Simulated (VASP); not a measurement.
AlBAs2: single point with PBE

Crystal: AlBAs2.

```
B Al As
1.0
     1.84717    1.06647    6.19099
    -1.84717    1.06647    6.19099
     0.00000   -2.13293    6.19099
B Al As
1 1 2
Direct
  0.99786 0.99786 0.99786
  0.49929 0.49929 0.49929
  0.36669 0.36669 0.36669
  0.88615 0.88615 0.88615
```

- Program: VASP 6.6.1
- Task: single point
- Functional: PBE
- Potentials or basis: VASP PAW PBE potentials, release 64 (B, Al, As)
- Cutoff: 500 eV
- k mesh: 8 × 8 × 8
- Occupations: gaussian, width 0.01 eV
- Spin: no spin polarisation
- Dipole correction: no
- Further INCAR settings: ALGO = Normal; EDIFF = 1e-06; NBANDS = 16

- Pressure: 2.2 GPa
- Largest force: 0.129 eV/Å
- Band gap on the k mesh: 0.59 eV

Forces on the atoms (eV/Å):
```
B    0.000  0.000  0.107
Al   0.000  0.000 -0.129
As   0.000  0.000 -0.107
As   0.000  0.000  0.128
```

Stress tensor (GPa, compression positive):
```
1.99 0.00 0.00
0.00 1.99 0.00
0.00 0.00 2.46
```

Levels at points of the mesh, in eV from the valence-band top:
```
           k point  band 4  band 5  band 6  band 7  band 8  band 9  band 10  band 11  band 12  band 13
(0.00, 0.00, 0.00)   -1.94   -1.94   -0.73    0.00    0.00    0.59     2.37     2.87     2.87     3.60
(0.50, 0.00, 0.00)   -5.93   -4.45   -3.84   -3.38   -1.81    1.35     2.44     3.86     4.95     5.48
(0.50, 0.50, 0.00)   -6.70   -3.63   -3.58   -1.83   -1.30    0.72     0.80     2.12     3.91     3.98
(0.50, 0.50, 0.50)   -4.18   -1.86   -1.86   -0.31   -0.31    0.85     3.04     3.35     3.35     5.22
```

Wall time 2.7 min on 1 thread of Intel Xeon 8481C (shared host), peak memory 0.36 GiB.

Caveat: semilocal functionals underestimate gaps, and a narrow one can read as zero. A k mesh can miss the band edges.
